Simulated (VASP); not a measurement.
# Al2Ru (P1) in VASP: further runs

The runs below take Al2Ru through single point, with r2SCAN.

Program: VASP 6.6.1. These are calculated values, not measurements. Logs are shortened: lines on timing, memory, paths and dates and some standing lists are left out, and cuts for length are marked.

## 1. The cell of the first run

The typed cell holds 3 atoms: a = 4.813 Å, b = 4.757 Å, c = 4.767 Å, α = 141.91°, β = 141.93°, γ = 55.21°.

## 2. Single point, r2SCAN (atoms moved at random and the cell strained at random)

Contents of POSCAR:

```
Al2Ru
1.0
   -1.5807629707      1.5969807111      4.2558240651
    1.5463810982     -1.5467208207      4.2245396220
    1.5614469953      1.5274048453     -4.2372475064
Al Ru
2 1
Direct
    0.6367552543      0.6869735162      0.0161113137
    0.3120922035      0.3647170365      0.0264437770
    0.0003896391     -0.0061878737      0.0201273540
```

Contents of INCAR.step1:

```
SYSTEM = Al2Ru
  PREC = Accurate
  ENCUT = 520
  ISMEAR = 0
  SIGMA = 0.1
  LREAL = .False.
  LASPH = .True.
  NELM = 100
  NBANDS = 17
  GGA = PE
  ALGO = Normal
  EDIFF = 1E-4
  LWAVE = .True.
  LCHARG = .False.
```

Contents of INCAR.step2:

```
SYSTEM = Al2Ru
  PREC = Accurate
  ENCUT = 520
  EDIFF = 1E-6
  ISMEAR = 0
  SIGMA = 0.1
  LREAL = .False.
  LASPH = .True.
  NELM = 100
  ALGO = Normal
  ISIF = 2
  LWAVE = .False.
  LCHARG = .False.
  METAGGA = R2SCAN
  LMIXTAU = .True.
  NBANDS = 17
  ISTART = 1
```

Contents of KPOINTS:

```
regular mesh
0
Gamma
  10 10 12
  0 0 0
```

Potentials or basis: VASP PAW PBE potentials, release 64 (Al, Ru_pv).

The run is started by

```sh
$ cat potpaw_PBE.64/Al/POTCAR potpaw_PBE.64/Ru_pv/POTCAR > POTCAR
$ cp INCAR.step1 INCAR
$ mpirun -np 1 vasp_std > vasp.out
$ cp INCAR.step2 INCAR
$ mpirun -np 1 vasp_std > vasp.out
```

OUTCAR:

```text
SYSTEM = Al2Ru
   PREC = Accurate
   ENCUT = 520
   EDIFF = 1E-6
   ISMEAR = 0
   LREAL = .False.
   LASPH = .True.
   NELM = 100
   ISIF = 2
   METAGGA = R2SCAN
   ISTART = 1

 ion  position               nearest neighbor table
   1  0.637  0.687  0.016-   3 2.54   3 2.60   2 2.61   3 2.61   2 2.64   2 2.65   2 2.66   3 2.72
                             2 2.79   3 2.83
   2  0.312  0.365  0.026-   3 2.48   3 2.58   3 2.60   1 2.61   1 2.64   1 2.65   1 2.66   3 2.74
                             1 2.79   3 2.87
   3  0.000  0.994  0.020-   2 2.48   1 2.54   2 2.58   2 2.60   1 2.60   1 2.61   1 2.72   2 2.74
                             1 2.83   2 2.87

  LATTYP: Found a triclinic cell.
 ALAT       =     3.1245004882
 B/A-ratio  =     1.4016778738
 C/A-ratio  =     1.5225279593
 COS(alpha) =     0.0000895917
 COS(beta)  =     0.3218545664
 COS(gamma) =     0.7046161261

  Lattice vectors:

 A1 = (  -0.0193159754,   3.1243855564,   0.0185765587)
 A2 = (   3.0885121181,   3.1050695810,   0.0058686743)
 A3 = (  -1.5463810982,   1.5467208207,  -4.2245396220)

Analysis of symmetry for initial positions (statically):
=====================================================================
 Subroutine PRICEL returns:
 Original cell was already a primitive cell.

 Routine SETGRP: Setting up the symmetry group for a
 triclinic supercell.

 Subroutine GETGRP returns: Found  1 space group operations
 (whereof  1 operations were pure point group operations)
 out of a pool of  2 trial point group operations.

The static configuration has the point symmetry C_1 .

Analysis of symmetry for dynamics (positions and initial velocities):
=====================================================================
 Subroutine PRICEL returns:
 Original cell was already a primitive cell.

 Routine SETGRP: Setting up the symmetry group for a
 triclinic supercell.

 Subroutine GETGRP returns: Found  1 space group operations
 (whereof  1 operations were pure point group operations)
 out of a pool of  2 trial point group operations.

The dynamic configuration has the point symmetry C_1 .

 Subroutine INISYM returns: Found  1 space group operations
 (whereof  1 operations are pure point group operations),
 and found     1 'primitive' translations

----------------------------------------------------------------------------------------

                                     Primitive cell

  volume of cell :      41.1687

[... 89 lines left out ...]
   NELM   =    100;   NELMIN=  2; NELMDL=  0     # of ELM steps
   EDIFF  = 0.1E-05   stopping-criterion for ELM
   LREAL  =      F    real-space projection
   EDIFFG = 0.1E-04   stopping-criterion for IOM
   NSW    =      0    number of steps for IOM
   IBRION =     -1    ionic relax: 0-MD 1-quasi-New 2-CG
   NFREE  =      0    steps in history (QN), initial steepest desc. (CG)
   ISIF   =      2    stress and relaxation
   ISYM   =      2    0-nonsym 1-usesym 2-fastsym
   POTIM  = 0.5000    time-step for ionic-motion
   TEBEG  =    0.0;   TEEND  =   0.0 temperature during run
   PSTRESS=    0.0 pullay stress
   NELECT =      20.0000    total number of electrons
   NUPDOWN=      -1.0000    fix difference up-down
   EMIN   =  10.00;   EMAX   =-10.00  energy-range for DOS
   EFERMI =   0.00;   METHOD = LEGACY
   ISMEAR =     0;   SIGMA  =   0.10  broadening in eV -4-tet -1-fermi 0-gaus
   EFERMI_NEDOS =   21; number of points for ismear=-14 and -15
   IALGO  =     38    algorithm
   IMIX   =      4    mixing-type and parameters
     AMIX     =   0.40;   BMIX     =  1.00
     AMIX_MAG =   1.60;   BMIX_MAG =  1.00
  volume/ion in A,a.u.               =      13.72        92.61
  Fermi-wavevector in a.u.,A,eV,Ry     =   1.286952  2.431987 22.534602  1.656246
  Thomas-Fermi vector in A             =   2.418996
   LORBIT       =      0    0 simple, 1 ext, 2 COOP (PROOUT), +10 PAW based schemes
   METAGGA = R2SCAN    functional components
   LHFCALC =     F    Hartree Fock is set to
   AEXX    =    0.0000 exact exchange contribution
   IVDW    =     0    specifies the selected vdW correction
   LEPSILON=     F    determine dielectric tensor
   LRPA    =     F    only Hartree local field effects (RPA)
 non-spin polarized calculation
 Gauss-broadening in eV      SIGMA  =   0.10
  energy-cutoff  :      520.00
  volume of cell :       41.17
 maximum number of plane-waves:      1128
   NGX = 17   NGY = 17   NGZ = 17

 number of electron      19.9999999 magnetization

 Free energy of the ion-electron system (eV)
  ---------------------------------------------------
  ext. energy  EPLUGINS =         0.00000000
  ---------------------------------------------------
  free energy    TOTEN  =       -41.05193212 eV

  energy without entropy =      -41.05170942  energy(sigma->0) =      -41.05182077

 E-fermi :  10.5230     XC(G=0): -12.8592

 val. band max:       10.4618444302   @ k =  -0.2000   0.2000   0.0000
 cond. band min:      10.6017818786   @ k =   0.5000   0.5000   0.1667
 fundamental gap:      0.1399374484
 Fermi energy:        10.5230101870

 k-point     1 :       0.0000    0.0000    0.0000
  band No.  band energies     occupation
      1     -33.4301      2.00000
      2     -33.4177      2.00000
      3     -33.4018      2.00000
      4      -1.0498      2.00000
      5       4.9305      2.00000
      6       6.7647      2.00000
[... 457 lines left out ...]
      4       1.0694      2.00000
      5       5.8619      2.00000
      6       6.2303      2.00000
[... 9 lines left out ...]
     16      18.0726      0.00000
     17      19.9471      0.00000

 [... further k-points ...]

------------------------ aborting loop because EDIFF is reached ----------------------------------------

  FORCE on cell =-STRESS in cart. coord.  units (eV):
  Direction    XX          YY          ZZ          XY          YZ          ZX
  --------------------------------------------------------------------------------------
  -------------------------------------------------------------------------------------
  Total        0.6372809      0.3562143     -1.0394414      0.2091718     -0.6338346      0.3958651
  in kB       24.8013009     13.8629262    -40.4523314      8.1404181    -24.6671808     15.4060323
  external PRESSURE =      -0.5960347 kB  Pullay stress =       0.0000000 kB

 VOLUME and BASIS-vectors are now :
 -----------------------------------------------------------------------------
  energy-cutoff  :      520.00
  volume of cell :       41.17
      direct lattice vectors                 reciprocal lattice vectors
    -1.580762971  1.596980711  4.255824065     0.002459555  0.319388222  0.116036550
     1.546381098 -1.546720821  4.224539622     0.322263580  0.001283506  0.119218415
     1.561446995  1.527404845 -4.237247506     0.323767420  0.322068112 -0.000596127

 POSITION                                       TOTAL-FORCE (eV/Angst)
 -----------------------------------------------------------------------------------
      0.08092     -0.02106      5.54380        -0.243897      0.448837     -0.949475
      0.11194     -0.02532      2.75692        -0.517380      0.281953      0.709154
      1.56762     -1.50579      4.11477         0.761277     -0.730790      0.240321
 -----------------------------------------------------------------------------------
    total drift:                                0.000095      0.000142      0.000125

  FREE ENERGIE OF THE ION-ELECTRON SYSTEM (eV)
  ---------------------------------------------------
  free  energy   TOTEN  =       -41.0519321205 eV

  energy  without entropy=      -41.0517094224  energy(sigma->0) =      -41.05182077
```

OUTCAR.step1:

```text
SYSTEM = Al2Ru
   PREC = Accurate
   ENCUT = 520
   ISMEAR = 0
   LREAL = .False.
   LASPH = .True.
[... 712 lines left out ...]
      0.08092     -0.02106      5.54380        -0.237204      0.431776     -0.854819
      0.11194     -0.02532      2.75692        -0.505805      0.282022      0.618301
      1.56762     -1.50579      4.11477         0.743009     -0.713798      0.236518
 -----------------------------------------------------------------------------------
    total drift:                                0.000401     -0.000261     -0.000034

  FREE ENERGIE OF THE ION-ELECTRON SYSTEM (eV)
  ---------------------------------------------------
  free  energy   TOTEN  =       -18.5903288506 eV

  energy  without entropy=      -18.5897290059  energy(sigma->0) =      -18.59002893
```

It took 29 min on 1 thread of Intel Xeon Platinum 8259CL at 2.50GHz (Skylake/Cascade Lake), shared host; peak memory 0.53 GiB.

Results:

- Free energy: -41.0519 eV
- Pressure: -0.1 GPa
- Largest force: 1.082 eV/Å

Forces in eV/Å, atoms in the order of the input:
```
Al  -0.244  0.449 -0.949
Al  -0.517  0.282  0.709
Ru   0.761 -0.731  0.240
```

Stress tensor (GPa, compression positive):
```
 2.48  0.81  1.54
 0.81  1.39 -2.47
 1.54 -2.47 -4.05
```

Caveat: the cell differs from its parent crystal (atoms moved at random and the cell strained at random); the stress differs along the axes, from -4 to 2 GPa; the PAW data sets were made with another functional, which shifts forces and pressure a little.

## 3. Single point, r2SCAN

POSCAR is that of step 2.

Contents of INCAR.step1:

```
PREC = Accurate
ENCUT = 520
ISMEAR = 0
SIGMA = 0.1
LREAL = F
LASPH = T
NELM = 80
NBANDS = 17
GGA = PE
ALGO = Normal
EDIFF = 1E-4
LWAVE = T
LCHARG = F
```

Contents of INCAR.step2:

```
PREC = Accurate
ENCUT = 520
EDIFF = 1E-6
ISMEAR = 0
SIGMA = 0.1
LREAL = F
LASPH = T
NELM = 80
ALGO = Normal
ISIF = 2
LWAVE = F
LCHARG = F
METAGGA = R2SCAN
LMIXTAU = T
NBANDS = 17
ISTART = 1
```

Contents of KPOINTS:

```
Automatic mesh
0
Gamma
  10 10 12
```

Potentials or basis: VASP PAW PBE potentials, release 64 (Al, Ru_pv).

The run is started by

```sh
$ cat potpaw_PBE.64/Al/POTCAR potpaw_PBE.64/Ru_pv/POTCAR > POTCAR
$ cp INCAR.step1 INCAR
$ mpirun -np 1 vasp_std > vasp.out
$ cp INCAR.step2 INCAR
$ mpirun -np 1 vasp_std > vasp.out
```

Wall time 28 min (1 thread of Intel Xeon Platinum 8259CL at 2.50GHz (Skylake/Cascade Lake), shared host); peak memory 0.53 GiB.

It converged, with:

```yaml
Free_energy: -41.0519 eV
Pressure: -0.1 GPa
Largest_force: 1.082 eV/Å
```

Forces in eV/Å, atoms in the order of the input:
```
Al  -0.244  0.449 -0.949
Al  -0.517  0.282  0.709
Ru   0.761 -0.731  0.240
```

Stress tensor (GPa, compression positive):
```
 2.48  0.81  1.54
 0.81  1.39 -2.47
 1.54 -2.47 -4.05
```

Levels at points of the mesh, in eV from the Fermi level:
| k point | band 7 | band 8 | band 9 | band 10 | band 11 | band 12 | band 13 | band 14 |
| --- | --- | --- | --- | --- | --- | --- | --- | --- |
| (0.00, 0.00, 0.00) | -2.24 | -2.13 | -2.00 | -0.95 | 2.50 | 4.55 | 6.30 | 6.44 |
| (0.50, 0.00, 0.00) | -3.12 | -2.85 | -2.45 | -1.49 | 0.77 | 3.31 | 5.30 | 7.32 |
| (0.00, 0.50, 0.00) | -3.10 | -2.91 | -2.52 | -1.52 | 0.81 | 3.23 | 5.50 | 7.21 |
| (0.50, 0.50, 0.00) | -3.64 | -3.33 | -1.23 | -0.11 | 0.56 | 1.87 | 2.05 | 4.97 |
| (0.00, 0.00, 0.50) | -3.60 | -3.29 | -1.53 | -0.25 | 0.56 | 1.80 | 2.16 | 5.19 |
| (0.50, 0.00, 0.50) | -3.09 | -2.85 | -2.51 | -1.53 | 0.83 | 3.32 | 5.34 | 7.27 |
| (0.00, 0.50, 0.50) | -3.12 | -2.94 | -2.48 | -1.48 | 0.74 | 3.12 | 5.51 | 7.41 |
| (0.50, 0.50, 0.50) | -2.80 | -1.67 | -1.61 | -0.92 | 3.27 | 3.47 | 6.23 | 6.76 |

Caveat: the stress differs along the axes, from -4 to 2 GPa; the PAW data sets were made with another functional, which shifts forces and pressure a little.
